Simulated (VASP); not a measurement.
# GaP (F-43m) in VASP: a series of runs, part 2 of 2

VASP 6.6.1. The steps go on from the part before.

**4. Single point, LDA**

This run uses another cell than the first one, of 15.18 Å³/atom.

INCAR reads:

```
PREC     = Accurate       # precision mode
ENCUT    = 500            # plane-wave cutoff, eV
EDIFF    = 1E-6           # SCF threshold, eV
ISMEAR   = 0              # smearing method
SIGMA    = 0.01           # smearing width, eV
LREAL    = False          # projectors in reciprocal space
LASPH    = True           # aspherical terms in the spheres
NELM     = 120            # most SCF steps
ALGO     = Normal         # electronic algorithm
ISIF     = 2              # what is computed and relaxed
LWAVE    = False          # write WAVECAR
LCHARG   = False          # write CHGCAR
NBANDS   = 16             # bands
GGA_COMPAT= False
```

KPOINTS reads:

```
regular mesh
0
Gamma
  8 8 8
```

POSCAR reads:

```
GaP
1.0
    0.0000000000      2.4758061455      2.4758061455
    2.4758061455      0.0000000000      2.4758061455
    2.4758061455      2.4758061455      0.0000000000
Ga P
1 1
Direct
    0.0000000000      0.0000000000      0.0000000000
    0.7500000000      0.7500000000      0.7500000000
```

On the command line:

```sh
> cat potpaw_LDA.64/Ga_d/POTCAR potpaw_LDA.64/P/POTCAR > POTCAR
> mpirun -np 1 vasp_std > vasp.out
```

Run time: 21 s. Hardware: 1 thread of Intel Xeon (Emerald Rapids), shared host; peak memory 0.14 GiB.

The run converged. Its results:

```
Free energy            : -9.5610 eV
Pressure               : 40.1 GPa
Band gap on the k mesh : 0.77 eV (least direct gap 3.56 eV)
```

Levels at points of the mesh, in eV from the valence-band top:
| k point | band 6 | band 7 | band 8 | band 9 | band 10 | band 11 | band 12 | band 13 |
| --- | --- | --- | --- | --- | --- | --- | --- | --- |
| (0.00, 0.00, 0.00) | -15.09 | 0.00 | 0.00 | 0.00 | 3.56 | 3.56 | 3.56 | 4.11 |
| (0.50, 0.00, 0.00) | -11.87 | -8.72 | -1.64 | -1.64 | 2.39 | 4.38 | 4.38 | 8.34 |
| (0.50, 0.50, 0.00) | -10.56 | -8.45 | -3.90 | -3.90 | 0.77 | 1.16 | 12.54 | 12.54 |

Caveat: the cell stands under pressure; semilocal functionals underestimate gaps, and a narrow one can read as zero. A k mesh can miss the band edges.

**5. Single point, LDA**

This run uses another cell than the first one, of 19.59 Å³/atom.

INCAR reads:

```
SYSTEM = GaP
PREC = Accurate
ENCUT = 500
EDIFF = 1E-6
ISMEAR = 0
SIGMA = 0.01
LREAL = .False.
LASPH = .True.
NELM = 120
ALGO = Normal
ISIF = 2
LWAVE = .False.
LCHARG = .True.
GGA = CA
LELF = .True.
LVHAR = .True.
NBANDS = 16
GGA_COMPAT = .False.
```

KPOINTS reads:

```
Automatic mesh
0
Gamma
  8 8 8
  0 0 0
```

POSCAR reads:

```
GaP
1.0
    0.0000000000      2.6956501137      2.6956501137
    2.6956501137      0.0000000000      2.6956501137
    2.6956501137      2.6956501137      0.0000000000
Ga P
1 1
Direct
    0.0000000000      0.0000000000      0.0000000000
    0.7500000000      0.7500000000      0.7500000000
```

On the command line:

```sh
> cat potpaw_LDA.64/Ga_d/POTCAR potpaw_LDA.64/P/POTCAR > POTCAR
> mpirun -np 1 vasp_std > vasp.out
```

Run time: 11 s. Hardware: 1 thread of Intel Xeon (Emerald Rapids), shared host; peak memory 0.14 GiB.

Results (log left out):

```
Free energy            : -10.4507 eV
Pressure               : 0.1 GPa
Band gap on the k mesh : 1.43 eV (least direct gap 1.91 eV)
```

Levels at points of the mesh, in eV from the valence-band top:
```
           k point  band 6  band 7  band 8  band 9  band 10  band 11  band 12  band 13
(0.00, 0.00, 0.00)  -12.76    0.00    0.00    0.00     1.91     3.78     3.78     3.78
(0.50, 0.00, 0.00)  -10.57   -6.90   -1.18   -1.18     1.62     4.62     4.62     8.11
(0.50, 0.50, 0.00)   -9.60   -7.00   -2.82   -2.82     1.43     1.65    10.70    10.70
```

**6. Relaxation of cell and atoms, LDA, target pressure 9 GPa, at which the enthalpy is minimised**

This run uses another cell than the first one, of 19.59 Å³/atom.

INCAR reads:

```
PREC = Accurate
ENCUT = 500
EDIFF = 1E-7
ISMEAR = 0
SIGMA = 0.01
LREAL = False
LASPH = True
NELM = 120
ALGO = Normal
ISIF = 3
LWAVE = False
LCHARG = False
IBRION = 2
NSW = 80
EDIFFG = -0.001
PSTRESS = 90.0
GGA_COMPAT = False
NELMIN = 4
```

KPOINTS reads:

```
Automatic mesh
0
Gamma
  8 8 8
```

POSCAR is that of step 5.

Potentials or basis: VASP PAW LDA potentials, release 64 (Ga_d, P).

On the command line:

```sh
> cat potpaw_LDA.64/Ga_d/POTCAR potpaw_LDA.64/P/POTCAR > POTCAR
> mpirun -np 1 vasp_std > vasp.out
```

Run time: 1.8 min. Hardware: 1 thread of Intel Xeon 8481C, shared host; peak memory 0.15 GiB.

Results (log left out):

```yaml
Free_energy: -10.3690 eV
Relaxed_volume: 18.05 Å³/atom
Relaxed_cell: a = 3.709 Å, b = 3.709 Å, c = 3.709 Å, α = 60.00°, β = 60.00°, γ = 60.00°
Space_group_after_relaxing_to_0.1_Å: F-43m (No. 216)
Energy_change_on_relaxing_the_run_minimises_the_enthalpy: +40.8 meV/atom
Ionic_steps: 6
Pressure_after_relaxing: 9.0 GPa
Band_gap_on_the_k_mesh: 1.25 eV (least direct gap 2.61 eV)
```

Step by step:
```csv
step,energy change (eV),largest force (eV/Å),pressure (GPa),volume (Å³)
1,0.0000,0.0000,0.12,39.18
2,0.3322,0.0000,20.86,33.33
3,0.0793,0.0000,8.85,36.13
4,0.0826,0.0000,9.08,36.07
5,0.0803,0.0000,8.91,36.11
6,0.0816,0.0000,9.00,36.09
```

Final structure:
```
CELL_PARAMETERS angstrom
0.00000 2.62295 2.62295
2.62295 0.00000 2.62295
2.62295 2.62295 0.00000
ATOMIC_POSITIONS crystal
Ga 0.00000 0.00000 0.00000
P 0.75000 0.75000 0.75000
```

Levels at points of the mesh, in eV from the valence-band top:
| k point | band 7 | band 8 | band 9 | band 10 | band 11 | band 12 |
| --- | --- | --- | --- | --- | --- | --- |
| (0.00, 0.00, 0.00) | 0.00 | 0.00 | 0.00 | 2.61 | 3.74 | 3.74 |
| (0.50, 0.00, 0.00) | -7.42 | -1.31 | -1.31 | 1.87 | 4.58 | 4.58 |
| (0.50, 0.50, 0.00) | -7.42 | -3.14 | -3.14 | 1.25 | 1.54 | 11.32 |

Caveat: the cell is relaxed towards a set pressure, so the run minimises the enthalpy, not the energy.

**7. Overview**

```csv
task,cell,gap on the mesh (eV),pressure (GPa)
single point,"a = 3.647 Å, angles 60.0°, 2 atoms",1.12,16.1
relaxation of cell and atoms,"relaxed to 16 GPa from a = 3.812 Å, angles 60.0°, 2 atoms",1.12,16.0
single point,"a = 3.501 Å, angles 60.0°, 2 atoms",0.77,40.1
single point,"a = 3.812 Å, angles 60.0°, 2 atoms",1.43,0.1
relaxation of cell and atoms,"relaxed to 9 GPa from a = 3.812 Å, angles 60.0°, 2 atoms",1.25,9.0
```

Alike in all rows: level LDA; potentials or basis VASP PAW LDA potentials, release 64 (Ga_d, P); no spin polarisation; k mesh 8 × 8 × 8; cutoff (eV) 500; smearing gaussian 0.01 eV.

Caveats: the cell stands under pressure (at least some runs); the cell is relaxed towards a set pressure, so the run minimises the enthalpy, not the energy (at least some runs); semilocal functionals underestimate gaps, and a narrow one can read as zero (at least some runs).

Total energies depend on the potentials used, so only differences within one code and one set of settings carry meaning.

**8. Against experiment**

Step 5. Against the measured gap of GaP, 2.34 eV (indirect; 10 K; quoted in “Stacking defects in GaP nanowires: Electronic structure and optical properties”, 2018, arxiv:1810.01194), the calculated 1.43 eV is off by -0.91 eV. Spin-orbit coupling on Ga is left out. The value is that of LDA on a finite k mesh, which can miss the band edges, without temperature or zero-point motion. Semilocal functionals fall short of measured gaps as a rule.
